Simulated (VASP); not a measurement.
A run of VASP 6.6.1 is set up as follows.

File INCAR:

```
SYSTEM = Ru
PREC = Accurate
ENCUT = 500
EDIFF = 1E-6
ISMEAR = 1
SIGMA = 0.1
LREAL = .FALSE.
LASPH = .TRUE.
NELM = 120
ALGO = Normal
ISIF = 2
LWAVE = .FALSE.
LCHARG = .TRUE.
GGA = PE
LELF = .TRUE.
LVHAR = .TRUE.
NBANDS = 21
GGA_COMPAT = .FALSE.
```

The input KPOINTS:

```
Automatic mesh
0
G
  12 12 7
  0 0 0
```

Contents of POSCAR:

```
Ru
1.0
    2.6248933372      0.0000000000      0.0000000000
   -1.3124466686      2.2732243122      0.0000000000
    0.0000000000      0.0000000000      4.1710786623
Ru
2
Direct
    0.3333333333      0.6666666667      0.2500000000
    0.6666666667      0.3333333333      0.7500000000
```

Potentials or basis: VASP PAW PBE potentials, release 64 (Ru_pv).

The run is started by

```console
$ cat potpaw_PBE.64/Ru_pv/POTCAR > POTCAR
$ mpirun -np 1 vasp_std > vasp.out
```

Question: What does it give for the pressure?

Answer: 40.1 GPa.

Question: Estimate the band gap on the k mesh.

Answer: Zero (bands 14 and 15 overlap by 3.40 eV).

Caveat: the cell stands under pressure.

Cost: the PBE single point behind this (2 atoms in its input) needed 33 s of wall time on one MPI rank of Intel Xeon (Emerald Rapids). The host was shared with other jobs.
